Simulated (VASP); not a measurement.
# TePtS in VASP: single point with HSE06

Aim: the single point of TePtS with HSE06.

Program: VASP 6.6.1. These are calculated values, not measurements. Logs are shortened: lines on timing, memory, paths and dates and some standing lists are left out, and cuts for length are marked.

**1. The cell of the first run**

The cell holds a slab with vacuum, 3 atoms: a = 3.843 Å, b = 3.857 Å, c = 30.576 Å, α = 90.00°, β = 90.00°, γ = 119.88°.

**2. Single point, HSE06 (uniaxial x strain -0.5%)**

Input file POSCAR:

```
TePtS
1.0
    3.8426175037      0.0000000000      0.0000000000
   -1.9213087518      3.3445270103      0.0000000000
    0.0000000000      0.0000000000     30.5757022432
Pt S Te
1 1 1
Direct
    0.3364843979      0.6729687959      0.2941398596
    0.6622558928      0.3245117856      0.3378289784
    0.6679263759      0.3358527518      0.2510852873
```

Input file INCAR.step1:

```
SYSTEM = TePtS
PREC = Accurate ; ENCUT = 520
EDIFF = 1E-5 ; ISMEAR = 0
SIGMA = 0.01 ; LREAL = .False.
LASPH = .True. ; NELM = 60
ALGO = Normal ; ISIF = 2
LWAVE = .True. ; LCHARG = .False.
LDIPOL = .True. ; IDIPOL = 3
DIPOL = 0.5 0.5 0.294 ; NBANDS = 18
GGA = PE ; KPAR = 4
```

Input file INCAR.step2:

```
SYSTEM = TePtS
PREC = Accurate ; ENCUT = 520
EDIFF = 1E-6 ; ISMEAR = 0
SIGMA = 0.01 ; LREAL = .False.
LASPH = .True. ; NELM = 60
ALGO = Normal ; ISIF = 2
LWAVE = .False. ; LCHARG = .False.
LDIPOL = .True. ; IDIPOL = 3
DIPOL = 0.5 0.5 0.294 ; GGA = PE
LHFCALC = .True. ; HFSCREEN = 0.2079
PRECFOCK = Normal ; NBANDS = 18
ISTART = 1 ; KPAR = 4
```

Input file KPOINTS:

```
Automatic mesh
0
Gamma
  6 6 1
  0 0 0
```

Potentials or basis: VASP PAW PBE potentials, release 64 (Pt, S, Te).

Run with:

```bash
> cat potpaw_PBE.64/Pt/POTCAR potpaw_PBE.64/S/POTCAR potpaw_PBE.64/Te/POTCAR > POTCAR
> cp INCAR.step1 INCAR
> mpirun -np 4 vasp_std > vasp.out
> cp INCAR.step2 INCAR
> mpirun -np 4 vasp_std > vasp.out
```

OUTCAR:

```text
SYSTEM = TePtS
   PREC = Accurate
   ENCUT = 520
   EDIFF = 1E-6
   ISMEAR = 0
   LREAL = .False.
   LASPH = .True.
   NELM = 60
   ISIF = 2
   GGA = PE
   LHFCALC = .True.
   HFSCREEN = 0.2079
   PRECFOCK = Normal
   ISTART = 1

 ion  position               nearest neighbor table
   1  0.336  0.673  0.294-   2 2.56   3 2.58   3 2.59   3 2.59   2 2.61   2 2.61
   2  0.662  0.325  0.338-   1 2.56   1 2.61   1 2.61   3 2.65
   3  0.668  0.336  0.251-   1 2.58   1 2.59   1 2.59   2 2.65

  LATTYP: Found a base centered orthorhombic cell.
 ALAT       =     3.8426175037
 B/A-ratio  =     1.7407545805
 C/A-ratio  =     7.9569986380

  Lattice vectors:

 A1 = (   1.9213087518,  -3.3445270103,   0.0000000000)
 A2 = (   1.9213087519,   3.3445270103,   0.0000000000)
 A3 = (   0.0000000000,   0.0000000000,  30.5757022432)

Analysis of symmetry for initial positions (statically):
=====================================================================
 Subroutine PRICEL returns:
 Original cell was already a primitive cell.

 Routine SETGRP: Setting up the symmetry group for a
 base centered orthorhombic supercell.

 Subroutine GETGRP returns: Found  2 space group operations
 (whereof  2 operations were pure point group operations)
 out of a pool of  8 trial point group operations.

The static configuration has the point symmetry C_1h.

Analysis of symmetry for dynamics (positions and initial velocities):
=====================================================================
 Subroutine PRICEL returns:
 Original cell was already a primitive cell.

 Routine SETGRP: Setting up the symmetry group for a
 base centered orthorhombic supercell.

 Subroutine GETGRP returns: Found  2 space group operations
 (whereof  2 operations were pure point group operations)
 out of a pool of  8 trial point group operations.

The dynamic configuration has the point symmetry C_1h.

 Subroutine INISYM returns: Found  2 space group operations
 (whereof  2 operations are pure point group operations),
 and found     1 'primitive' translations

----------------------------------------------------------------------------------------

                                     Primitive cell

  volume of cell :     392.9509

  direct lattice vectors                    reciprocal lattice vectors
     3.842617504  0.000000000  0.000000000     0.260239277  0.149497970  0.000000000
    -1.921308752  3.344527010  0.000000000     0.000000000  0.298995941  0.000000000
     0.000000000  0.000000000 30.575702243     0.000000000  0.000000000  0.032705708

  length of vectors
     3.842617504  3.857108793 30.575702243     0.300123515  0.298995941  0.032705708

  position of ions in fractional coordinates (direct lattice)
     0.336484398  0.672968796  0.294139860
     0.662255893  0.324511786  0.337828978
     0.667926376  0.335852752  0.251085287

  ion indices of the primitive-cell ions
   primitive index   ion index
                 1           1
                 2           2
                 3           3

----------------------------------------------------------------------------------------

 KPOINTS: Automatic mesh

Automatic generation of k-mesh.
 Grid dimensions read from file:
 generate k-points for:    6    6    1

 Generating k-lattice:

  Cartesian coordinates                     Fractional coordinates (reciprocal lattice)
     0.043373213  0.024916328  0.000000000     0.166666667  0.000000000  0.000000000
     0.000000000  0.049832657  0.000000000     0.000000000  0.166666667  0.000000000
     0.000000000  0.000000000  0.032705708     0.000000000  0.000000000  1.000000000

  Length of vectors
     0.050020586  0.049832657  0.032705708

  Shift w.r.t. Gamma in fractional coordinates (k-lattice)
     0.000000000  0.000000000  0.000000000

 Subroutine IBZKPT returns following result:
 ===========================================

 Found     13 irreducible k-points:

 Following reciprocal coordinates:
            Coordinates               Weight
  0.000000  0.000000  0.000000      1.000000
  0.166667 -0.000000  0.000000      4.000000
  0.333333  0.000000  0.000000      4.000000
  0.500000  0.000000  0.000000      2.000000
  0.000000  0.166667  0.000000      2.000000
  0.166667  0.166667  0.000000      4.000000
  0.333333  0.166667  0.000000      4.000000
  0.500000  0.166667  0.000000      4.000000
 -0.333333  0.166667  0.000000      2.000000
  0.000000  0.333333  0.000000      2.000000
  0.166667  0.333333  0.000000      4.000000
  0.333333  0.333333  0.000000      2.000000
  0.000000  0.500000  0.000000      1.000000
   k-points           NKPTS =     13   k-points in BZ     NKDIM =     36   number of bands    NBANDS=     18
   number of dos      NEDOS =    301   number of ions     NIONS =      3
   total plane-waves  NPLWV = 216000
   dimension x,y,z NGX =    30 NGY =   30 NGZ =  240
   dimension x,y,z NGXF=    60 NGYF=   60 NGZF=  480
   ions per type =               1   1   1
   NGX,Y,Z   is equivalent  to a cutoff of  12.98, 12.93, 13.05 a.u.
   NGXF,Y,Z  is equivalent  to a cutoff of  25.96, 25.86, 26.10 a.u.
 SYSTEM =  TePtS
   PREC   = accura    normal or accurate (medium, high low for compatibility)
   ISTART =      1    job   : 0-new  1-cont  2-samecut
   ICHARG =      0    charge: 1-file 2-atom 10-const
   ISPIN  =      1    spin polarized calculation?
   LNONCOLLINEAR =      F non collinear calculations
   LSORBIT =      F    spin-orbit coupling
   LASPH  =      T    aspherical Exc in radial PAW
   ENCUT  =  520.0 eV  38.22 Ry    6.18 a.u.   7.14  7.17 56.85*2*pi/ulx,y,z
   NELM   =     60;   NELMIN=  2; NELMDL=  0     # of ELM steps
   EDIFF  = 0.1E-05   stopping-criterion for ELM
   LREAL  =      F    real-space projection
   EDIFFG = 0.1E-04   stopping-criterion for IOM
   NSW    =      0    number of steps for IOM
   IBRION =     -1    ionic relax: 0-MD 1-quasi-New 2-CG
   NFREE  =      0    steps in history (QN), initial steepest desc. (CG)
   ISIF   =      2    stress and relaxation
   ISYM   =      3    0-nonsym 1-usesym 2-fastsym
   POTIM  = 0.5000    time-step for ionic-motion
   TEBEG  =    0.0;   TEEND  =   0.0 temperature during run
   PSTRESS=    0.0 pullay stress
   NELECT =      22.0000    total number of electrons
   NUPDOWN=      -1.0000    fix difference up-down
   EMIN   =  10.00;   EMAX   =-10.00  energy-range for DOS
   EFERMI =   0.00;   METHOD = LEGACY
   ISMEAR =     0;   SIGMA  =   0.01  broadening in eV -4-tet -1-fermi 0-gaus
   EFERMI_NEDOS =   21; number of points for ismear=-14 and -15
   IALGO  =     38    algorithm
   IMIX   =      1    mixing-type and parameters
     AMIX     =   0.40;   BMIX     =  1.00
     AMIX_MAG =   1.60;   BMIX_MAG =  1.00
  volume/ion in A,a.u.               =     130.98       883.92
  Fermi-wavevector in a.u.,A,eV,Ry     =   0.626282  1.183501  5.336594  0.392229
  Thomas-Fermi vector in A             =   1.687480
   LORBIT       =      0    0 simple, 1 ext, 2 COOP (PROOUT), +10 PAW based schemes
   GGA     = PE    functional components
   LHFCALC =     T    Hartree Fock is set to
   PRECFOCK=normal    Normal, Fast or Accurate (Low or Medium for compatibility)
   ENCUT4O =  -1.0   cutoff for four orbital integrals eV
   NKREDX  =     1    reduce k-point grid by
   NKREDY  =     1    reduce k-point grid by
   NKREDZ  =     1    reduce k-point grid by
   AEXX    =    0.2500 exact exchange contribution
   HFSCREEN=    0.2079 screening length (either q_TF or 0.3 A-1)
   HFSCREENC=   0.2079 screening length for correlation (either q_TF or 0.3 A-1)
   ENCUTFOCK=  -1.0 apply spherical cutoff to Coloumb kernel
   IVDW    =     0    specifies the selected vdW correction
   LEPSILON=     F    determine dielectric tensor
   LRPA    =     F    only Hartree local field effects (RPA)
 non-spin polarized calculation
 Gauss-broadening in eV      SIGMA  =   0.01
  energy-cutoff  :      520.00
  volume of cell :      392.95
 maximum number of plane-waves:     10643
 NGX is ok and might be reduce to    30
  NGX = 24; NGY = 24; NGZ =180

 number of electron      21.9999999 magnetization

 dipolmoment           0.000000      0.000000      0.127911 electrons x Angstroem

 Free energy of the ion-electron system (eV)
  ---------------------------------------------------
  ext. energy  EPLUGINS =         0.00000000
  ---------------------------------------------------
  free energy    TOTEN  =       -15.94805154 eV

  energy without entropy =      -15.94805154  energy(sigma->0) =      -15.94805154

 E-fermi :  -2.6765     XC(G=0):  -1.9538

 val. band max:       -2.7610959620   @ k =   0.0000   0.0000   0.0000
 cond. band min:      -1.9717234607   @ k =   0.1667  -0.0000   0.0000
 fundamental gap:      0.7893725013
 Fermi energy:        -2.6764734533

 k-point     1 :       0.0000    0.0000    0.0000
  band No.  band energies     occupation
      1     -18.7703      2.00000
      2     -15.8769      2.00000
      3      -9.5369      2.00000
      4      -8.8510      2.00000
      5      -8.8475      2.00000
      6      -7.5914      2.00000
[... 10 lines left out ...]
     17       2.0967      0.00000
     18       2.5136      0.00000

 k-point     2 :       0.1667   -0.0000    0.0000
  band No.  band energies     occupation
      1     -18.5486      2.00000
      2     -15.7738      2.00000
      3      -9.4294      2.00000
      4      -9.0009      2.00000
      5      -8.6064      2.00000
      6      -7.7711      2.00000
[... 10 lines left out ...]
     17       2.4408      0.00000
     18       2.9171      0.00000

 k-point     3 :       0.3333    0.0000    0.0000
  band No.  band energies     occupation
      1     -18.0619      2.00000
      2     -15.5263      2.00000
      3      -9.8748      2.00000
      4      -8.5902      2.00000
      5      -8.2032      2.00000
      6      -7.8920      2.00000
[... 10 lines left out ...]
     17       3.2014      0.00000
     18       3.7311      0.00000

 k-point     4 :       0.5000    0.0000    0.0000
  band No.  band energies     occupation
      1     -17.7936      2.00000
      2     -15.3676      2.00000
      3     -10.1894      2.00000
      4      -8.4935      2.00000
      5      -8.3222      2.00000
      6      -7.7488      2.00000
[... 10 lines left out ...]
     17       3.9336      0.00000
     18       4.2871      0.00000

 k-point     5 :       0.0000    0.1667    0.0000
  band No.  band energies     occupation
      1     -18.5455      2.00000
      2     -15.7825      2.00000
      3      -9.4182      2.00000
      4      -9.0055      2.00000
      5      -8.6043      2.00000
      6      -7.6654      2.00000
[... 10 lines left out ...]
     17       2.4377      0.00000
     18       2.9118      0.00000

 k-point     6 :       0.1667    0.1667    0.0000
  band No.  band energies     occupation
      1     -18.1855      2.00000
      2     -15.6092      2.00000
      3      -9.6460      2.00000
      4      -8.7531      2.00000
      5      -8.2980      2.00000
      6      -8.0203      2.00000
[... 76 lines left out ...]
 k-point    10 :       0.0000    0.3333    0.0000
  band No.  band energies     occupation
      1     -18.0498      2.00000
      2     -15.5553      2.00000
      3      -9.8841      2.00000
      4      -8.5728      2.00000
      5      -8.1420      2.00000
      6      -7.8006      2.00000
[... 10 lines left out ...]
     17       3.2085      0.00000
     18       3.7381      0.00000

 k-point    11 :       0.1667    0.3333    0.0000
  band No.  band energies     occupation
      1     -17.7873      2.00000
      2     -15.4000      2.00000
      3      -9.9328      2.00000
      4      -8.7424      2.00000
      5      -8.3835      2.00000
      6      -7.4682      2.00000
[... 10 lines left out ...]
     17       3.9315      0.00000
     18       4.3116      0.00000

 k-point    12 :       0.3333    0.3333    0.0000
  band No.  band energies     occupation
      1     -17.6628      2.00000
      2     -15.2945      2.00000
      3      -9.5428      2.00000
      4      -9.3006      2.00000
      5      -8.1373      2.00000
      6      -7.8027      2.00000
[... 10 lines left out ...]
     17       4.8955      0.00000
     18       5.1344      0.00000

 k-point    13 :       0.0000    0.5000    0.0000
  band No.  band energies     occupation
      1     -17.7751      2.00000
      2     -15.4087      2.00000
      3     -10.2216      2.00000
      4      -8.4550      2.00000
      5      -8.2385      2.00000
      6      -7.7619      2.00000
[... 10 lines left out ...]
     17       3.9295      0.00000
     18       4.2790      0.00000

------------------------ aborting loop because EDIFF is reached ----------------------------------------

 vacuum level on the upper side and lower side of the slab       (xc-potential included)         0.789        -0.991

  FORCE on cell =-STRESS in cart. coord.  units (eV):
  Direction    XX          YY          ZZ          XY          YZ          ZX
  --------------------------------------------------------------------------------------
  -------------------------------------------------------------------------------------
  Total       -0.6517584     -0.4877475     -1.0119126     -0.0000000      0.0413117      0.0000000
  in kB       -2.6574123     -1.9886910     -4.1258677     -0.0000000      0.1684400      0.0000000
  external PRESSURE =      -2.9239903 kB  Pullay stress =       0.0000000 kB

 VOLUME and BASIS-vectors are now :
 -----------------------------------------------------------------------------
  energy-cutoff  :      520.00
  volume of cell :      392.95
      direct lattice vectors                 reciprocal lattice vectors
     3.842617504  0.000000000  0.000000000     0.260239277  0.149497970  0.000000000
    -1.921308752  3.344527010  0.000000000     0.000000000  0.298995941  0.000000000
     0.000000000  0.000000000 30.575702243     0.000000000  0.000000000  0.032705708

 POSITION                                       TOTAL-FORCE (eV/Angst)
 -----------------------------------------------------------------------------------
     -0.00000      2.25076      8.99353        -0.000000     -0.021293      0.185308
      1.92131      1.08534     10.32936         0.000000      0.026177     -0.480987
      1.92131      1.12327      7.67711        -0.000000     -0.004884      0.295679
 -----------------------------------------------------------------------------------
    total drift:                                0.000001      0.000131     -0.000281

  FREE ENERGIE OF THE ION-ELECTRON SYSTEM (eV)
  ---------------------------------------------------
  free  energy   TOTEN  =       -15.9480515388 eV

  energy  without entropy=      -15.9480515388  energy(sigma->0) =      -15.94805154

 vacuum level on the upper side and lower side of the slab         2.799         0.990
```

Wall time 23 min (4 MPI ranks of Oxide Virtual Turin-like, shared host); peak memory 0.74 GiB.

Results:

```
Free energy            : -15.9481 eV
Largest force          : 0.482 eV/Å
Band gap on the k mesh : 0.79 eV (least direct gap 1.16 eV)
```

Forces in eV/Å, atoms in the order of the input:
```
Pt   0.000 -0.021  0.185
S    0.000  0.026 -0.481
Te   0.000 -0.005  0.296
```

Caveat: the cell differs from its parent crystal (uniaxial x strain -0.5%); the PAW data sets were made with another functional, which shifts forces and pressure a little; spin-orbit coupling is left out, which moves the levels of the heavy elements.
